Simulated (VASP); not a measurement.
# ZnSe (F-43m) in VASP: further runs

ZnSe is run at these levels: PBE; tasks: single point, relaxation of cell and atoms.

All numbers are computed with VASP 6.6.1; they aren't measurements. Logs are shortened: lines on timing, memory, paths and dates and some standing lists are left out, and cuts for length are marked.

**What was measured.**

“Alloy Disordering Effects on the Thermal Conductivity and Energy Gap Temperature Dependence of Cd1−xZnxSe Ternary Crystals Grown by the Bridgman Method”, 2023, pmc:10253836 reports, for a bulk crystal of ZnSe at 300 K: band gap 2.695 ± 0.003 eV (an exciton energy, a little under the gap).

The results are compared with them further down.

**1. The cell of the first run**

It takes space group F-43m (No. 216, cubic). The conventional cell has a = 5.733 Å, b = 5.733 Å, c = 5.733 Å, α = 90.00°, β = 90.00°, γ = 90.00°. Zn (site symmetry -43m) has 4 Se at 2.48 Å within 3.3 Å. Se (site symmetry -43m) has 4 Zn at 2.48 Å within 3.3 Å.

**2. Single point, PBE**

Input file INCAR:

```
  PREC = Accurate
  ENCUT = 500
  EDIFF = 1E-6
  ISMEAR = 0
  SIGMA = 0.02
  LREAL = F
  LASPH = T
  NELM = 120
  ALGO = Normal
  ISIF = 2
  LWAVE = F
  LCHARG = F
  GGA = PE
  NBANDS = 16
  GGA_COMPAT = F
```

Input file KPOINTS:

```
Automatic mesh
0
Gamma
  8 8 8
```

Input file POSCAR:

```
ZnSe
1.0
    0.0000000000      2.8666567416      2.8666567416
    2.8666567416      0.0000000000      2.8666567416
    2.8666567416      2.8666567416      0.0000000000
Zn Se
1 1
Direct
    0.0000000000      0.0000000000      0.0000000000
    0.2500000000      0.2500000000      0.2500000000
```

Potentials or basis: VASP PAW PBE potentials, release 64 (Zn, Se).

Launch:

```sh
> cat potpaw_PBE.64/Zn/POTCAR potpaw_PBE.64/Se/POTCAR > POTCAR
> mpirun -np 1 vasp_std > vasp.out
```

OUTCAR:

```text
PREC = Accurate
   ENCUT = 500
   EDIFF = 1E-6
   ISMEAR = 0
   LREAL = F
   LASPH = T
   NELM = 120
   ISIF = 2
   GGA = PE

 ion  position               nearest neighbor table
   1  0.000  0.000  0.000-   2 2.48   2 2.48   2 2.48   2 2.48
   2  0.250  0.250  0.250-   1 2.48   1 2.48   1 2.48   1 2.48

  LATTYP: Found a face centered cubic cell.
 ALAT       =     5.7333134832

  Lattice vectors:

 A1 = (   0.0000000000,   2.8666567416,   2.8666567416)
 A2 = (   2.8666567416,   0.0000000000,   2.8666567416)
 A3 = (   2.8666567416,   2.8666567416,   0.0000000000)

Analysis of symmetry for initial positions (statically):
=====================================================================
 Subroutine PRICEL returns:
 Original cell was already a primitive cell.

 Routine SETGRP: Setting up the symmetry group for a
 face centered cubic supercell.

 Subroutine GETGRP returns: Found 24 space group operations
 (whereof 24 operations were pure point group operations)
 out of a pool of 48 trial point group operations.

The static configuration has the point symmetry T_d .

Analysis of symmetry for dynamics (positions and initial velocities):
=====================================================================
 Subroutine PRICEL returns:
 Original cell was already a primitive cell.

 Routine SETGRP: Setting up the symmetry group for a
 face centered cubic supercell.

 Subroutine GETGRP returns: Found 24 space group operations
 (whereof 24 operations were pure point group operations)
 out of a pool of 48 trial point group operations.

The dynamic configuration has the point symmetry T_d .

 Subroutine INISYM returns: Found 24 space group operations
 (whereof 24 operations are pure point group operations),
 and found     1 'primitive' translations

----------------------------------------------------------------------------------------

                                     Primitive cell

  volume of cell :      47.1148

  direct lattice vectors                    reciprocal lattice vectors
     0.000000000  2.866656742  2.866656742    -0.174419209  0.174419209  0.174419209
     2.866656742  0.000000000  2.866656742     0.174419209 -0.174419209  0.174419209
     2.866656742  2.866656742  0.000000000     0.174419209  0.174419209 -0.174419209

  length of vectors
     4.054064843  4.054064843  4.054064843     0.302102931  0.302102931  0.302102931

  position of ions in fractional coordinates (direct lattice)
     0.000000000  0.000000000  0.000000000
     0.250000000  0.250000000  0.250000000

[... 76 lines left out ...]
   EDIFF  = 0.1E-05   stopping-criterion for ELM
   LREAL  =      F    real-space projection
   EDIFFG = 0.1E-04   stopping-criterion for IOM
   NSW    =      0    number of steps for IOM
   IBRION =     -1    ionic relax: 0-MD 1-quasi-New 2-CG
   NFREE  =      0    steps in history (QN), initial steepest desc. (CG)
   ISIF   =      2    stress and relaxation
   ISYM   =      2    0-nonsym 1-usesym 2-fastsym
   POTIM  = 0.5000    time-step for ionic-motion
   TEBEG  =    0.0;   TEEND  =   0.0 temperature during run
   PSTRESS=    0.0 pullay stress
   NELECT =      18.0000    total number of electrons
   NUPDOWN=      -1.0000    fix difference up-down
   EMIN   =  10.00;   EMAX   =-10.00  energy-range for DOS
   EFERMI =   0.00;   METHOD = LEGACY
   ISMEAR =     0;   SIGMA  =   0.02  broadening in eV -4-tet -1-fermi 0-gaus
   EFERMI_NEDOS =   21; number of points for ismear=-14 and -15
   IALGO  =     38    algorithm
   IMIX   =      4    mixing-type and parameters
     AMIX     =   0.40;   BMIX     =  1.00
     AMIX_MAG =   1.60;   BMIX_MAG =  1.00
  volume/ion in A,a.u.               =      23.56       158.97
  Fermi-wavevector in a.u.,A,eV,Ry     =   1.187900  2.244806 19.199276  1.411107
  Thomas-Fermi vector in A             =   2.324042
   LORBIT       =      0    0 simple, 1 ext, 2 COOP (PROOUT), +10 PAW based schemes
   GGA     = PE    functional components
   LHFCALC =     F    Hartree Fock is set to
   AEXX    =    0.0000 exact exchange contribution
   IVDW    =     0    specifies the selected vdW correction
   LEPSILON=     F    determine dielectric tensor
   LRPA    =     F    only Hartree local field effects (RPA)
 non-spin polarized calculation
 Gauss-broadening in eV      SIGMA  =   0.02
  energy-cutoff  :      500.00
  volume of cell :       47.11
 maximum number of plane-waves:      1243
 NGX is ok and might be reduce to    30

 number of electron      18.0000017 magnetization

 Free energy of the ion-electron system (eV)
  ---------------------------------------------------
  ext. energy  EPLUGINS =         0.00000000
  ---------------------------------------------------
  free energy    TOTEN  =        -6.03234487 eV

  energy without entropy =       -6.03234487  energy(sigma->0) =       -6.03234487

 E-fermi :   1.4082     XC(G=0):  -9.1646

 val. band max:        1.3227338506   @ k =   0.0000   0.0000   0.0000
 cond. band min:       2.4752578134   @ k =   0.0000   0.0000   0.0000
 fundamental gap:      1.1525239628
 Fermi energy:         1.4082067995

 k-point     1 :       0.0000    0.0000    0.0000
  band No.  band energies     occupation
      1     -11.7206      2.00000
      2      -5.1035      2.00000
      3      -5.1035      2.00000
      4      -5.1035      2.00000
      5      -4.7644      2.00000
      6      -4.7644      2.00000
[... 433 lines left out ...]
      3      -4.9733      2.00000
      4      -4.7913      2.00000
      5      -4.7575      2.00000
      6      -4.5710      2.00000
[... 8 lines left out ...]
     15      13.9431      0.00000
     16      14.7337      0.00000

 [... further k-points ...]

------------------------ aborting loop because EDIFF is reached ----------------------------------------

  FORCE on cell =-STRESS in cart. coord.  units (eV):
  Direction    XX          YY          ZZ          XY          YZ          ZX
  --------------------------------------------------------------------------------------
  -------------------------------------------------------------------------------------
  Total        0.0560271      0.0560271      0.0560271      0.0000000      0.0000000     -0.0000000
  in kB        1.9052472      1.9052472      1.9052472      0.0000000      0.0000000     -0.0000000
  external PRESSURE =       1.9052472 kB  Pullay stress =       0.0000000 kB

 VOLUME and BASIS-vectors are now :
 -----------------------------------------------------------------------------
  energy-cutoff  :      500.00
  volume of cell :       47.11
      direct lattice vectors                 reciprocal lattice vectors
     0.000000000  2.866656742  2.866656742    -0.174419209  0.174419209  0.174419209
     2.866656742  0.000000000  2.866656742     0.174419209 -0.174419209  0.174419209
     2.866656742  2.866656742  0.000000000     0.174419209  0.174419209 -0.174419209

 POSITION                                       TOTAL-FORCE (eV/Angst)
 -----------------------------------------------------------------------------------
      0.00000      0.00000      0.00000        -0.000000     -0.000000     -0.000000
      1.43333      1.43333      1.43333         0.000000      0.000000      0.000000
 -----------------------------------------------------------------------------------
    total drift:                               -0.000000     -0.000000     -0.000001

  FREE ENERGIE OF THE ION-ELECTRON SYSTEM (eV)
  ---------------------------------------------------
  free  energy   TOTEN  =        -6.0323448685 eV

  energy  without entropy=       -6.0323448685  energy(sigma->0) =       -6.03234487
```

stdout:

```text
POSCAR found type information on POSCAR ZnSe
 POSCAR found :  2 types and       2 ions
 scaLAPACK will be used
 LDA part: xc-table for (Slater+PW92), standard interpolation
 POSCAR, INCAR and KPOINTS ok, starting setup
 FFT: planning ... GRIDC
 FFT: planning ... GRID_SOFT
 FFT: planning ... GRID
 WAVECAR not read
 entering main loop
```

It took 18 s on 1 thread of Intel Xeon 8481C, shared host; peak memory 0.18 GiB.

What came out:

* Free energy: -6.0323 eV
* Pressure: 0.2 GPa
* Band gap on the k mesh: 1.15 eV

Levels at points of the mesh, in eV from the valence-band top:
| k point | band 5 | band 6 | band 7 | band 8 | band 9 | band 10 | band 11 | band 12 | band 13 | band 14 |
| --- | --- | --- | --- | --- | --- | --- | --- | --- | --- | --- |
| (0.00, 0.00, 0.00) | -6.09 | -6.09 | 0.00 | 0.00 | 0.00 | 1.15 | 5.81 | 5.81 | 5.81 | 9.79 |
| (0.50, 0.00, 0.00) | -6.07 | -5.94 | -5.01 | -0.82 | -0.82 | 2.48 | 6.38 | 6.38 | 8.48 | 10.81 |
| (0.50, 0.50, 0.00) | -6.04 | -5.92 | -4.60 | -2.06 | -2.06 | 3.06 | 3.46 | 10.49 | 11.01 | 11.01 |

**3. Relaxation of cell and atoms, PBE**

This run uses another cell than the first one, of 23.84 Å³/atom.

Input file INCAR:

```
SYSTEM = ZnSe
ALGO = Normal
EDIFF = 1E-7
EDIFFG = -0.003
ENCUT = 500
GGA = PE
GGA_COMPAT = .False.
IBRION = 2
ISIF = 3
ISMEAR = 0
LASPH = .True.
LCHARG = .False.
LREAL = .False.
LWAVE = .False.
NELM = 120
NELMIN = 4
NSW = 50
PREC = Accurate
SIGMA = 0.02
```

Input file KPOINTS:

```
k-points
0
Gamma
  8 8 8
  0 0 0
```

Input file POSCAR:

```
ZnSe
1.0
    0.0000000000      2.8778961833      2.8778961833
    2.8778961833      0.0000000000      2.8778961833
    2.8778961833      2.8778961833      0.0000000000
Zn Se
1 1
Direct
    0.0000000000      0.0000000000      0.0000000000
    0.2500000000      0.2500000000      0.2500000000
```

Potentials or basis: VASP PAW PBE potentials, release 64 (Zn, Se).

Launch:

```sh
> cat potpaw_PBE.64/Zn/POTCAR potpaw_PBE.64/Se/POTCAR > POTCAR
> mpirun -np 1 vasp_std > vasp.out
```

OUTCAR:

```text
SYSTEM = ZnSe
   EDIFF = 1E-7
   EDIFFG = -0.003
   ENCUT = 500
   GGA = PE
   IBRION = 2
   ISIF = 3
   ISMEAR = 0
   LASPH = .True.
   LREAL = .False.
   NELM = 120
   NELMIN = 4
   NSW = 50
   PREC = Accurate

 ion  position               nearest neighbor table
   1  0.000  0.000  0.000-   2 2.49   2 2.49   2 2.49   2 2.49
   2  0.250  0.250  0.250-   1 2.49   1 2.49   1 2.49   1 2.49

  LATTYP: Found a face centered cubic cell.
 ALAT       =     5.7557923666

  Lattice vectors:

 A1 = (   0.0000000000,   2.8778961833,   2.8778961833)
 A2 = (   2.8778961833,   0.0000000000,   2.8778961833)
 A3 = (   2.8778961833,   2.8778961833,   0.0000000000)

Analysis of symmetry for initial positions (statically):
=====================================================================
 Subroutine PRICEL returns:
 Original cell was already a primitive cell.

[... 269 lines left out ...]
      8       1.2966      2.00000
      9       1.2966      2.00000
     10       2.4367      0.00000
     11       7.1069      0.00000
     12       7.1069      0.00000
     13       7.1069      0.00000
[... 354 lines left out ...]
  band No.  band energies     occupation
      1     -10.8805      2.00000
      2      -5.0216      2.00000
      3      -4.9900      2.00000
      4      -4.8094      2.00000
      5      -4.7759      2.00000
      6      -4.5909      2.00000
      7      -3.3883      2.00000
      8      -0.9847      2.00000
      9      -0.0756      2.00000
     10       5.4119      0.00000
     11       6.8730      0.00000
     12       8.6080      0.00000
     13       9.8446      0.00000

 [... further k-points ...]

------------------------ aborting loop because EDIFF is reached ----------------------------------------

  FORCE on cell =-STRESS in cart. coord.  units (eV):
  Direction    XX          YY          ZZ          XY          YZ          ZX
  --------------------------------------------------------------------------------------
  -------------------------------------------------------------------------------------
  Total        0.0046164      0.0046164      0.0046164     -0.0000000      0.0000000     -0.0000000
  in kB        0.1564856      0.1564856      0.1564856     -0.0000000      0.0000000     -0.0000000
  external PRESSURE =       0.1564856 kB  Pullay stress =       0.0000000 kB
[... 17 lines left out ...]
  FREE ENERGIE OF THE ION-ELECTRON SYSTEM (eV)
  ---------------------------------------------------
  free  energy   TOTEN  =        -6.0324610280 eV

  energy  without entropy=       -6.0324610280  energy(sigma->0) =       -6.03246103

 reached required accuracy - stopping structural energy minimisation
```

OSZICAR:

```text
N       E                     dE             d eps       ncg     rms          rms(c)
DAV:   1     0.819481788875E+02    0.81948E+02   -0.87223E+03   754   0.150E+03
DAV:   2    -0.103551980131E+01   -0.82984E+02   -0.79327E+02   809   0.266E+02
DAV:   3    -0.627477354808E+01   -0.52393E+01   -0.52192E+01   899   0.674E+01
[... 23 lines left out ...]
DAV:   2    -0.603251127516E+01    0.31420E-03   -0.11444E-03   894   0.922E-01    0.491E-02
DAV:   3    -0.603247200844E+01    0.39267E-04   -0.40089E-05   799   0.555E-02    0.234E-02
DAV:   4    -0.603246227005E+01    0.97384E-05   -0.55593E-06   837   0.270E-02    0.912E-03
DAV:   5    -0.603246098754E+01    0.12825E-05   -0.14115E-06  1089   0.226E-02    0.837E-04
DAV:   6    -0.603246102797E+01   -0.40429E-07   -0.39702E-07   684   0.103E-02
   3 F= -.60324610E+01 E0= -.60324610E+01  d E =-.608567E-03
```

CONTCAR:

```text
ZnSe
   1.00000000000000
     0.0000000000000000    2.8696967705486500    2.8696967705486500
     2.8696967705486500   -0.0000000000000000    2.8696967705486500
     2.8696967705486500    2.8696967705486500    0.0000000000000000
  Zn              Se
     1     1
Direct
     0.0000000000000000    0.0000000000000000    0.0000000000000000
     0.2500000000000000    0.2500000000000000    0.2500000000000000

  0.00000000E+00  0.00000000E+00  0.00000000E+00
  0.00000000E+00  0.00000000E+00  0.00000000E+00
```

Run time: 49 s. Hardware: 1 thread of Intel Xeon 8481C, shared host; peak memory 0.18 GiB.

Results:

```
Free energy                           : -6.0325 eV
Relaxed volume                        : 23.63 Å³/atom
Relaxed cell                          : a = 4.058 Å, b = 4.058 Å, c = 4.058 Å, α = 60.00°, β = 60.00°, γ = 60.00°
Space group after relaxing (to 0.1 Å) : F-43m (No. 216)
Energy gained by relaxing             : 0.3 meV/atom
Ionic steps                           : 3
Pressure after relaxing               : 0.0 GPa
Band gap on the k mesh                : 1.14 eV
```

The path:
| step | energy change (eV) | largest force (eV/Å) | pressure (GPa) | volume (Å³) |
| --- | --- | --- | --- | --- |
| 1 | 0.0000 | 0.0000 | -0.46 | 47.67 |
| 2 | -0.0006 | 0.0000 | 0.09 | 47.20 |
| 3 | -0.0006 | 0.0000 | 0.02 | 47.26 |

Final structure:
```yaml
crystal:
  lattice:
    - [0.00000, 2.86970, 2.86970]
    - [2.86970, 0.00000, 2.86970]
    - [2.86970, 2.86970, 0.00000]
  atoms:
    - { symbol: Zn, position: [0.00000, 0.00000, 0.00000] }
    - { symbol: Se, position: [0.25000, 0.25000, 0.25000] }
```

A hybrid or GW would open this gap; PBE tends to underestimate it.

**4. How close it comes**

Step 2. A measured gap of ZnSe is 2.695 eV (an exciton energy, a little under the gap; 300 K; “Alloy Disordering Effects on the Thermal Conductivity and Energy Gap Temperature Dependence of Cd1−xZnxSe Ternary Crystals Grown by the Bridgman Method”, 2023, pmc:10253836); the calculated 1.15 eV misses it by -1.54 eV. So large a miss can be the level of theory's own, or it may mean another phase, state or a wrong row. Spin-orbit coupling on Se is left out. The value is that of PBE, without temperature or zero-point motion. Semilocal functionals fall short of measured gaps as a rule.
